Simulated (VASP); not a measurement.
A run of VASP 6.6.1 is set up as follows.

File INCAR:

```
PREC = Accurate
ENCUT = 520
EDIFF = 1E-6
ISMEAR = 0
SIGMA = 0.1
LREAL = F
LASPH = T
NELM = 150
ALGO = Normal
ISIF = 2
LWAVE = F
LCHARG = F
ISPIN = 2
MAGMOM = 4 4 4 4 4 4 4 4 4 4 4 4
LORBIT = 11
LMAXMIX = 4
GGA = PE
NBANDS = 64
KPAR = 4
```

File KPOINTS:

```
Automatic mesh
0
Gamma
  6 6 6
```

File POSCAR:

```
Fe
1.0
    2.9383093086      1.6964336703      5.0109990474
   -2.9383093086      1.6964336703      5.0109990474
    0.0000000000     -3.3928673405      5.0109990474
Fe
12
Direct
    0.0101900000      0.6536100000      0.0101900000
    0.0101900000      0.0101900000      0.6536100000
    0.6536100000      0.0101900000      0.0101900000
    0.9898100000      0.3463900000      0.9898100000
    0.3463900000      0.9898100000      0.9898100000
    0.9898100000      0.9898100000      0.3463900000
    0.2211800000      0.6306000000      0.2211800000
    0.2211800000      0.2211800000      0.6306000000
    0.6306000000      0.2211800000      0.2211800000
    0.7788200000      0.3694000000      0.7788200000
    0.3694000000      0.7788200000      0.7788200000
    0.7788200000      0.7788200000      0.3694000000
```

Potentials or basis: VASP PAW PBE potentials, release 64 (Fe).

Launch:

```sh
$ cat potpaw_PBE.64/Fe/POTCAR > POTCAR
$ mpirun -np 4 vasp_std > vasp.out
```

Q: What does it give for the net moment?

A: 0.91 μB per cell.

Q: What does it give for the pressure?

A: 31.9 GPa.

Q: Estimate the largest force.

A: 4.613 eV/Å.

Q: What does it give for the site moments?

A: Fe -0.01, +0.16 (each value once) μB.

Stress tensor (GPa, compression positive):
```
32.60  0.00  0.00
 0.00 32.60  0.00
 0.00  0.00 30.43
```

Caveat: the cell stands under pressure; forces of over 1 eV/Å act on the atoms, so gaps and moduli don't describe the material at rest.

Time and hardware: the PBE single point behind this (12 atoms in its input) took 13 min (wall time) on 4 MPI ranks of virtual AMD Turin. The host was shared with other jobs, which can slow a run.
